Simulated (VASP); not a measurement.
Write the native input for VASP 6.6.1 that does the following.

- Task: relaxation of cell and atoms
- Functional: PBE
- Potentials or basis: VASP PAW PBE potentials, release 64 (Ti_sv, H)
- Cutoff: 600 eV
- k mesh: 6 × 6 × 4
- Occupations: gaussian, width 0.1 eV
- Spin: no spin polarisation
- Dipole correction: no
- Further INCAR settings: ALGO = Normal; EDIFF = 1e-06; IBRION = 2; EDIFFG = -0.04; NSW = 90; ISIF = 3

The structure of Ti2H3 lies in POSCAR:

```
Ti2H3
1.0
    3.3853769325      0.0000000000      0.0000000000
   -1.6926884663      2.9318224249      0.0000000000
    0.0000000000      0.0000000000      4.0875304462
Ti H
2 3
Direct
    0.3333333333      0.6666666667      0.1380000000
    0.6666666667      0.3333333333      0.8620000000
    0.0000000000      0.0000000000      0.0000000000
    0.3333333333      0.6666666667      0.6250000000
    0.6666666667      0.3333333333      0.3750000000
```

One way to write it, as run:

INCAR

```
SYSTEM = Ti2H3
PREC = Accurate ; ENCUT = 600
EDIFF = 1E-6 ; ISMEAR = 0
SIGMA = 0.1 ; LREAL = .False.
LASPH = .True. ; NELM = 80
ALGO = Normal ; ISIF = 3
LWAVE = .False. ; LCHARG = .False.
GGA = PE ; IBRION = 2
NSW = 90 ; EDIFFG = -0.04
```

KPOINTS

```
Automatic mesh
0
Gamma
  6 6 4
  0 0 0
```

Potentials or basis: VASP PAW PBE potentials, release 64 (Ti_sv, H).

The run is started by

```console
$ cat potpaw_PBE.64/Ti_sv/POTCAR potpaw_PBE.64/H/POTCAR > POTCAR
$ mpirun -np 1 vasp_std > vasp.out
```

Results of the run:

* Relaxed volume: 8.04 Å³/atom
* Relaxed cell: a = 3.009 Å, b = 3.009 Å, c = 5.128 Å, α = 90.00°, β = 90.00°, γ = 120.00°
* Space group after relaxing (to 0.1 Å): P-3m1 (No. 164)
* Energy gained by relaxing: 795.4 meV/atom
* Ionic steps: 22
* Pressure after relaxing: -0.2 GPa
* Largest force after relaxing: 0.034 eV/Å
* Band gap on the k mesh: zero (an odd number of electrons rules out a gap without spin polarisation)

Caveat: the k points lie up to 0.40 Å⁻¹ apart in the final cell, too coarse for converged energies and pressures of a metal; a cell axis changed by over 15 % at a fixed basis, so the end point is rough.

It took 10 min on 1 thread of Intel Xeon 8259CL (shared host), peak memory 0.19 GiB.
